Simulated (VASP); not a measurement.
Ba8Zr8HO24 (a cell with a defect), 41 atoms in the cell. The cell holds a defect, 41 atoms: a = 8.400 Å, b = 8.400 Å, c = 8.400 Å, α = 90.00°, β = 90.00°, γ = 90.00°. 

```yaml
Program: VASP 6.6.1
Task: single point
Functional: LDA
Potentials_or_basis: VASP PAW LDA potentials, release 64 (Ba_sv, Zr_sv, O, H)
Cutoff: 520 eV
k_mesh: 2 × 2 × 2, shifted
Occupations: gaussian, width 0.02 eV
Spin: no spin polarisation
Dipole_correction: no
Charge: 1
Further_INCAR_settings: LREAL = Auto; ALGO = Normal; EDIFF = 1e-07; NBANDS = 186; NELECT = 320.0
```

Potentials or basis: VASP PAW LDA potentials, release 64 (Ba_sv, Zr_sv, O, H).

Run with:

```bash
$ cat potpaw_LDA.64/Ba_sv/POTCAR potpaw_LDA.64/Zr_sv/POTCAR potpaw_LDA.64/O/POTCAR potpaw_LDA.64/H/POTCAR > POTCAR
$ mpirun -np 1 vasp_std > vasp.out
```

Hardware: 1 × NVIDIA H100 80GB with 1 thread of AMD EPYC 7R13 Processor (Zen 3), with other jobs on the host.

Question: How long does it take, and how much memory?

Answer: Wall time 77 s on 1 × NVIDIA H100 80GB with 1 thread of AMD EPYC 7R13 Processor (Zen 3), on a shared host, peak memory 1.6 GiB. Counts: scf iterations 18, k points 2.
